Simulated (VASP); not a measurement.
CO2:

```xyz
12
Lattice="5.2742 0.0000 0.0000 0.0000 5.2742 0.0000 0.0000 0.0000 5.2742" Properties=species:S:1:pos:R:3 pbc="T T T"
C     0.0000    0.0000    0.0000
C     2.6371    0.0000    2.6371
C     2.6371    2.6371    0.0000
C     0.0000    2.6371    2.6371
O     0.6623    0.6623    0.6623
O     1.9748    4.6119    3.2993
O     3.2993    1.9748    4.6119
O     4.6119    3.2993    1.9748
O     4.6119    4.6119    4.6119
O     3.2993    0.6623    1.9748
O     1.9748    3.2993    0.6623
O     0.6623    1.9748    3.2993
```

```yaml
Program: VASP 6.6.1
Task: relaxation of the atoms
Functional: r2SCAN
Dispersion: rVV10
Potentials_or_basis: VASP PAW PBE potentials, release 64 (C, O)
Cutoff: 580 eV
k_mesh: 4 × 4 × 4
Occupations: gaussian, width 0.02 eV
Spin: no spin polarisation
```

At the start: pressure 8.3 GPa; volume 12.23 Å³/atom.

**Question.** Where does the relaxation end?

**Answer.** Over 4 steps the energy falls by 13.6 meV/atom at a fixed cell; space group Pa-3 (No. 205, to 0.1 Å) before and after.

The path:
| step | energy change (eV) | largest force (eV/Å) | pressure (GPa) |
| --- | --- | --- | --- |
| 1 | 0.0000 | 2.2099 | 8.28 |
| 2 | 2.5911 | 7.0706 | -23.32 |
| 3 | -0.1633 | 0.0329 | 1.08 |
| 4 | -0.1633 | 0.0093 | 1.22 |

Final structure:
```
CELL_PARAMETERS angstrom
5.27417 0.00000 0.00000
0.00000 5.27417 0.00000
0.00000 0.00000 5.27417
ATOMIC_POSITIONS crystal
C 0.00000 0.00000 0.00000
C 0.50000 0.00000 0.50000
C 0.50000 0.50000 0.00000
C 0.00000 0.50000 0.50000
O 0.12763 0.12763 0.12763
O 0.37237 0.87237 0.62763
O 0.62763 0.37237 0.87237
O 0.87237 0.62763 0.37237
O 0.87237 0.87237 0.87237
O 0.62763 0.12763 0.37237
O 0.37237 0.62763 0.12763
O 0.12763 0.37237 0.62763
```

Caveat: the PAW data sets were made with another functional, which shifts forces and pressure a little.

The VASP run behind this (12 atoms in its input) took 16 min on 4 MPI ranks of Intel Xeon Platinum 8259CL (Skylake/Cascade Lake). Launch command: `mpirun -np 4 vasp_std > vasp.out`. The host was shared with other jobs, which can slow a run.
